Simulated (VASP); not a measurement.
# FeSi2 (P4/mmm) in VASP: further runs

Runs on FeSi2. Level: LDA. Tasks: vibrations by perturbation theory.

Program: VASP 6.6.1. These are calculated values, not measurements. Logs are shortened: lines on timing, memory, paths and dates and some standing lists are left out, and cuts for length are marked.

## (1) The cell of the first run

The structure is tetragonal, space group P4/mmm (No. 123). The conventional cell has a = 2.647 Å, b = 2.647 Å, c = 5.048 Å, α = 90.00°, β = 90.00°, γ = 90.00°. Fe (site symmetry 4/mmm) has 8 Si at 2.32 Å and 4 Fe at 2.65 Å within 3.1 Å. Within 3.0 Å of Si (site symmetry 4mm) lie 6 Si at 2.31 to 2.74 Å and 4 Fe at 2.32 Å.

## (2) Vibrations by perturbation theory, LDA

INCAR reads:

```
ALGO = Normal ; EDIFF = 1E-8
ENCUT = 520 ; GGA = CA
IBRION = 8 ; ISIF = 2
ISMEAR = -1 ; LASPH = T
LCHARG = T ; LREAL = F
LWAVE = F ; NBANDS = 15
NELM = 60 ; NSW = 1
PREC = Accurate ; SIGMA = 0.15
```

KPOINTS reads:

```
k-points
0
Gamma
  16 16 8
```

POSCAR reads:

```
FeSi2
1.0
    2.6474180906      0.0000000000      0.0000000000
    0.0000000000      2.6474180906      0.0000000000
    0.0000000000      0.0000000000      5.0483117198
Fe Si
1 2
Direct
    0.0000000000      0.0000000000      0.0000000000
    0.5000000000      0.5000000000      0.2715619475
    0.5000000000      0.5000000000      0.7284380525
```

Potentials or basis: VASP PAW LDA potentials, release 64 (Fe, Si).

The run is started by

```
cat potpaw_LDA.64/Fe/POTCAR potpaw_LDA.64/Si/POTCAR > POTCAR
mpirun -np 1 vasp_std > vasp.out
```

OUTCAR:

```text
EDIFF = 1E-8
   ENCUT = 520
   GGA = CA
   IBRION = 8
   ISIF = 2
   ISMEAR = -1
   LASPH = T
   LREAL = F
   NELM = 60
   NSW = 1
   PREC = Accurate

 ion  position               nearest neighbor table
   1  0.000  0.000  0.000-   2 2.32   3 2.32   2 2.32   3 2.32   2 2.32   3 2.32   2 2.32   3 2.32

   2  0.500  0.500  0.272-   3 2.31   1 2.32   1 2.32   1 2.32   1 2.32   3 2.74
   3  0.500  0.500  0.728-   2 2.31   1 2.32   1 2.32   1 2.32   1 2.32   2 2.74

  LATTYP: Found a simple tetragonal cell.
 ALAT       =     2.6474180906
 C/A-ratio  =     1.9068811752

  Lattice vectors:

 A1 = (   2.6474180906,   0.0000000000,   0.0000000000)
 A2 = (   0.0000000000,   2.6474180906,   0.0000000000)
 A3 = (   0.0000000000,   0.0000000000,   5.0483117198)

Analysis of symmetry for initial positions (statically):
=====================================================================
 Subroutine PRICEL returns:
 Original cell was already a primitive cell.

 Routine SETGRP: Setting up the symmetry group for a
 simple tetragonal supercell.

 Subroutine GETGRP returns: Found 16 space group operations
 (whereof 16 operations were pure point group operations)
 out of a pool of 16 trial point group operations.

The static configuration has the point symmetry D_4h.

Analysis of symmetry for dynamics (positions and initial velocities):
=====================================================================
 Subroutine PRICEL returns:
 Original cell was already a primitive cell.

 Routine SETGRP: Setting up the symmetry group for a
 simple tetragonal supercell.

 Subroutine GETGRP returns: Found 16 space group operations
 (whereof 16 operations were pure point group operations)
 out of a pool of 16 trial point group operations.

The dynamic configuration has the point symmetry D_4h.

 Subroutine INISYM returns: Found 16 space group operations
 (whereof 16 operations are pure point group operations),
 and found     1 'primitive' translations

----------------------------------------------------------------------------------------

                                     Primitive cell

  volume of cell :      35.3827

  direct lattice vectors                    reciprocal lattice vectors
     2.647418091  0.000000000  0.000000000     0.377726512  0.000000000  0.000000000
     0.000000000  2.647418091  0.000000000     0.000000000  0.377726512  0.000000000
     0.000000000  0.000000000  5.048311720     0.000000000  0.000000000  0.198086025

  length of vectors
     2.647418091  2.647418091  5.048311720     0.377726512  0.377726512  0.198086025

  position of ions in fractional coordinates (direct lattice)
     0.000000000  0.000000000  0.000000000
     0.500000000  0.500000000  0.271561947
     0.500000000  0.500000000  0.728438053

  ion indices of the primitive-cell ions
   primitive index   ion index
                 1           1
                 2           2
                 3           3

----------------------------------------------------------------------------------------

 KPOINTS: k-points

Automatic generation of k-mesh.
 Grid dimensions read from file:
 generate k-points for:   16   16    8

 Generating k-lattice:

  Cartesian coordinates                     Fractional coordinates (reciprocal lattice)
     0.023607907  0.000000000  0.000000000     0.062500000  0.000000000  0.000000000
     0.000000000  0.023607907  0.000000000     0.000000000  0.062500000  0.000000000
     0.000000000  0.000000000  0.024760753     0.000000000  0.000000000  0.125000000

[... 107 lines left out ...]

 val. band max:       10.4360481092   @ k =   0.3125   0.2500   0.0000
 cond. band min:      10.4543373431   @ k =   0.5000   0.3750   0.1250
 fundamental gap:      0.0182892339
 Fermi energy:        10.4450436337

 k-point     1 :       0.0000    0.0000    0.0000
  band No.  band energies     occupation
      1      -3.7233      2.00000
      2       1.2284      2.00000
      3       2.3166      2.00000
      4       6.7042      2.00000
      5       8.7594      1.99997
      6       8.9286      1.99992
      7       8.9286      1.99992
      8       9.8765      1.95581
      9      15.2505      0.00000
     10      15.2505      0.00000
     11      17.2591      0.00000
     12      17.7543      0.00000
     13      18.6944      0.00000
     14      18.7650      0.00000
[... 401 lines left out ...]
      2       2.6471      2.00000
      3       3.6184      2.00000
      4       5.8775      2.00000
      5       6.4732      2.00000
      6       7.4412      2.00000
      7       8.5023      2.00000
      8       9.7018      1.98600
      9      10.6055      0.51103
     10      12.1630      0.00002
     11      12.9696      0.00000
     12      15.9770      0.00000
     13      19.0485      0.00000
     14      19.5859      0.00000
     15      21.5949      0.00000

 [... further k-points ...]

------------------------ aborting loop because EDIFF is reached ----------------------------------------

  FORCE on cell =-STRESS in cart. coord.  units (eV):
  Direction    XX          YY          ZZ          XY          YZ          ZX
  --------------------------------------------------------------------------------------
  -------------------------------------------------------------------------------------
  Total        0.7981858      0.7981858      0.7965560      0.0000000      0.0000000      0.0000000
  in kB       36.1429316     36.1429316     36.0691314      0.0000000      0.0000000      0.0000000
  external PRESSURE =      36.1183316 kB  Pullay stress =       0.0000000 kB

 VOLUME and BASIS-vectors are now :
 -----------------------------------------------------------------------------
  energy-cutoff  :      520.00
  volume of cell :       35.38
      direct lattice vectors                 reciprocal lattice vectors
     2.647418091  0.000000000  0.000000000     0.377726512  0.000000000  0.000000000
     0.000000000  2.647418091  0.000000000     0.000000000  0.377726512  0.000000000
     0.000000000  0.000000000  5.048311720     0.000000000  0.000000000  0.198086025

 POSITION                                       TOTAL-FORCE (eV/Angst)
 -----------------------------------------------------------------------------------
      0.00000      0.00000      0.00000        -0.000000      0.000000      0.000000
      1.32371      1.32371      1.37093         0.000000     -0.000000      0.037405
      1.32371      1.32371      3.67738        -0.000000      0.000000     -0.037405
 -----------------------------------------------------------------------------------
    total drift:                                0.000000      0.000000      0.000000

  FREE ENERGIE OF THE ION-ELECTRON SYSTEM (eV)
  ---------------------------------------------------
  free  energy   TOTEN  =       -22.8939715464 eV

  energy  without entropy=      -22.8152524323  energy(sigma->0) =      -22.85461199

[... ionic steps 2 to 3 ...]

--------------------------------------- Ionic step        4  -------------------------------------------

------------------------ aborting loop because EDIFF is reached ----------------------------------------
[... 11 lines left out ...]
[... ionic steps 8 to 8 ...]

--------------------------------------- Ionic step        9  -------------------------------------------

 Free energy of the ion-electron system (eV)
  ---------------------------------------------------
  ---------------------------------------------------
  free energy    TOTEN  =        -0.03245154 eV

  energy without entropy =       -0.03247253

------------------------ aborting loop because EDIFF is reached ----------------------------------------

 INTERNAL STRAIN TENSOR  FOR ION    2  DIRECTION 3   (eV/Angst):
 -----------------------------------------------------------------------------
    -8.44638  0.00000 -0.00000
     0.00000 -8.44638  0.00000
    -0.00000  0.00000  1.83725

 INTERNAL STRAIN TENSOR FOR ION    3 for displacements in x,y,z  (eV/Angst):
          X           Y           Z          XY          YZ          ZX
  --------------------------------------------------------------------------------
  x     0.00000     0.00000     0.00000     0.00000     0.00000     5.57550
  y     0.00000     0.00000     0.00000     0.00000     6.31737     0.00000
  z     8.44638     8.44638    -1.83725     0.00000     0.00000     0.00000

 SECOND DERIVATIVES (NOT SYMMETRIZED)
 ------------------------------------
               1X          1Y          1Z          2X          2Y          2Z          3X          3Y          3Z
  1X    -9.858808   -0.000000    0.000000    4.929404    0.000000    0.000000    4.929404    0.000000    0.000000
  1Y     0.000000   -9.858808    0.000000   -0.000000    4.929404    0.000000   -0.000000    4.929404    0.000000
  1Z    -0.000000   -0.000000  -14.862640    0.000000   -0.000000    7.431320    0.000000   -0.000000    7.431320
  2X     4.929202    0.000000    0.000000   -5.396873    0.000000    0.000000    0.467671    0.000000    0.000000
  2Y     0.000000    4.929202    0.000000    0.000000   -5.396873    0.000000    0.000000    0.467671    0.000000
  2Z    -0.000000    0.000000    7.434590    0.000000    0.000000  -20.693271   -0.000000    0.000000   13.258681
  3X     4.929202    0.000000    0.000000    0.467671    0.000000    0.000000   -5.396873    0.000000    0.000000
  3Y     0.000000    4.929202    0.000000    0.000000    0.467671    0.000000    0.000000   -5.396873    0.000000
  3Z    -0.000000    0.000000    7.434590   -0.000000    0.000000   13.258681    0.000000    0.000000  -20.693271

 Eigenvectors and eigenvalues of the dynamical matrix
 ----------------------------------------------------

   1 f  =   17.188813 THz   108.000497 2PiTHz  573.357086 cm-1    71.087187 meV
             X         Y         Z           dx          dy          dz
      0.000000  0.000000  0.000000    -0.000000    0.000000    0.000000
      1.323709  1.323709  1.370929    -0.000000   -0.000000   -0.707107
      1.323709  1.323709  3.677382     0.000000   -0.000000    0.707107
[... 43 lines left out ...]
   9 f/i=    0.001253 THz     0.007871 2PiTHz    0.041785 cm-1     0.005181 meV
             X         Y         Z           dx          dy          dz
      0.000000  0.000000  0.000000     0.000000    0.000000   -0.706164
      1.323709  1.323709  1.370929     0.000000    0.000000   -0.500665
      1.323709  1.323709  3.677382     0.000000    0.000000   -0.500665

--------------------------------------------------------------------------------------------------------

 ELASTIC MODULI CONTR FROM IONIC RELAXATION (kBar)
 Direction    XX          YY          ZZ          XY          YZ          ZX
 --------------------------------------------------------------------------------
 XX        -190.2943   -190.2943     41.3926      0.0000      0.0000      0.0000
 YY        -190.2943   -190.2943     41.3926      0.0000      0.0000      0.0000
 ZZ          41.3926     41.3926     -9.0037      0.0000     -0.0000     -0.0000
 XY           0.0000      0.0000      0.0000      0.0000      0.0000      0.0000
 YZ           0.0000      0.0000     -0.0000      0.0000   -616.2938      0.0000
 ZX           0.0000      0.0000     -0.0000      0.0000      0.0000   -480.0458
 --------------------------------------------------------------------------------
```

Run time: 24 min. Hardware: 1 thread of Intel Xeon 8259CL, shared host; peak memory 0.91 GiB.

What came out:

```yaml
Highest_phonon_frequency_at_Γ: 573 cm⁻¹
```

Phonon frequencies in cm⁻¹ (negative: imaginary):
| q point | frequencies |
| --- | --- |
| (0.000, 0.000, 0.000) | 0 0 0 238 238 309 309 380 573 |

Caveat: the cell stands under pressure or tension, which shifts response properties; the run has no spin polarisation. Spin polarisation is off, so any magnetic state and its effect on volume and gap are missing.

(Continued in part 2 of 2.)
